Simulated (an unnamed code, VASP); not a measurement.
## Cs: VASP beside the unnamed code

```xyz
9
Lattice="5.4761 0.0000 0.0000 -2.7381 4.7424 0.0000 0.0000 0.0000 40.5339" Properties=species:S:1:pos:R:3 pbc="T T T"
Cs    0.0000    0.0000    0.0000
Cs    0.0000    3.1616    4.5038
Cs    0.0000    0.0000    9.0075
Cs    0.0000    3.1616   13.5113
Cs    2.7381    1.5808   18.0150
Cs    0.0000    3.1616   22.5188
Cs    2.7381    1.5808   27.0226
Cs    0.0000    0.0000   31.5263
Cs    2.7381    1.5808   36.0301
```

Alike in both runs: functional PBE; k mesh 9 × 9 × 2; occupations gaussian, width 0.1 eV; no spin polarisation.

The unnamed code relaxed the structure, and its values are those at the end. VASP's run is a single point on that final structure, the one shown.

|  | VASP | unnamed code |
| --- | --- | --- |
| version | VASP 6.6.1 | unnamed code |
| potentials or method | VASP PAW PBE potentials, release 64 (Cs_sv) | scalar-relativistic, plane waves, PAW |
| plane-wave cutoff (eV) | 500 | 420 |
| valence electrons in the cell | 81 | 81 |

|  | VASP | unnamed code | unnamed code less VASP |
| --- | --- | --- | --- |
| gap on the k mesh at the Fermi level (eV) | none | none | - |
| pressure (GPa) | 0.0 | 0.0 | +0.01 |

A gap of «none» marks a metal or a gap that the smearing closes.

Spin-orbit coupling is off throughout.

Run times:

|  | VASP | unnamed code |
| --- | --- | --- |
| wall time | not given | 88 s |
| run on | 1 core | 1 thread |
| processor | virtual AMD Turin | AMD EPYC 9R45 (Zen 5) |
| launch command | `mpirun -np 1 vasp_std > vasp.out` | `dft run input.yaml --threads 1 --pin off --max-ram 2560MiB --backend cpu --events-out ev --progress --plain --runs-dir out` |

Each time is that of a single run on a host shared with other jobs, which can slow it. The unnamed code's time covers its whole relaxation, of 2 steps. The unnamed code was a development build.
